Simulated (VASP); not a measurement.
Runs of VASP 6.6.1 on BN. The structure is that of space group F-43m (No. 216), or close to it. The cells are those of the table. 

```csv
task,cell,gap on the mesh (eV),pressure (GPa)
relaxation of cell and atoms,"relaxed to -3 GPa from a = 2.532 Å, angles 60.0°, 2 atoms",4.37,-3.0
single point,"a = 2.501 Å, angles 60.0°, 2 atoms",4.42,16.9
single point,"a = 2.515 Å, angles 60.0°, 2 atoms",(b),9.3
single point,"a = 2.538 Å, angles 60.0°, 2 atoms",4.37,(a)
single point,"a = 2.522 Å, angles 60.0°, 2 atoms",4.39,5.8
relaxation of cell and atoms,"relaxed to 16 GPa from a = 2.532 Å, angles 60.0°, 2 atoms",4.42,16.0
```

Alike in all rows: level LDA; potentials or basis VASP PAW LDA potentials, release 64 (B, N); no spin polarisation; k mesh 12 × 12 × 12; cutoff (eV) 600; smearing gaussian 0.01 eV.

Q: Fill in the values left out.

A: (a) -2.3; (b) 4.40.

Caveats: the cell stands under pressure (at least some runs); the cell is relaxed towards a set pressure, so the run minimises the enthalpy, not the energy (at least some runs).

A k mesh can miss the band edges.

Wall times with 2 atoms in the input: LDA single point (4 runs), 7.8 to 9.9 s each; LDA cell relaxation (2 runs), 12 to 24 s each. They ran on one MPI rank of various AMD EPYC and Intel Xeon processors. Each time covers all that its run computed. The hosts were shared with other jobs, which can slow a run.
